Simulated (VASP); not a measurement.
Input of a VASP 6.6.1 run:

File INCAR:

```
  ALGO = Normal
  EDIFF = 1E-6
  ENCUT = 690
  GGA_COMPAT = F
  ISIF = 2
  ISMEAR = -1
  ISPIN = 2
  LASPH = T
  LCHARG = T
  LELF = T
  LMAXMIX = 4
  LORBIT = 11
  LREAL = F
  LVHAR = T
  LWAVE = F
  MAGMOM = 0 2.4 2.4 2.4
  NBANDS = 38
  NELM = 200
  PREC = Accurate
  SIGMA = 0.1
```

KPOINTS

```
k-points
0
Gamma
  6 6 6
```

Contents of POSCAR:

```
AlFe3
1.0
    3.5395327894      0.0000000000      0.0000000000
    0.0000000000      3.5395327894      0.0000000000
    0.0000000000      0.0000000000      3.5395327894
Al Fe
1 3
Direct
    0.0000000000      0.0000000000      0.0000000000
    0.0000000000      0.5000000000      0.5000000000
    0.5000000000      0.0000000000      0.5000000000
    0.5000000000      0.5000000000      0.0000000000
```

Potentials or basis: VASP PAW LDA potentials, release 64 (Al, Fe_sv).

Launch:

```bash
$ cat potpaw_LDA.64/Al/POTCAR potpaw_LDA.64/Fe_sv/POTCAR > POTCAR
$ mpirun -np 1 vasp_std > vasp.out
```

Q: Predict the net moment.

A: 5.62 μB per cell.

Q: Estimate the pressure.

A: -2.6 GPa.

Q: Predict the site moments.

A: Al -0.05; Fe +1.80 μB.

Timing: the LDA single point behind this (4 atoms in its input) took 38 s of wall time on one MPI rank of Intel Xeon 6975P-C (Granite Rapids). The host was shared with other jobs, which can slow a run.
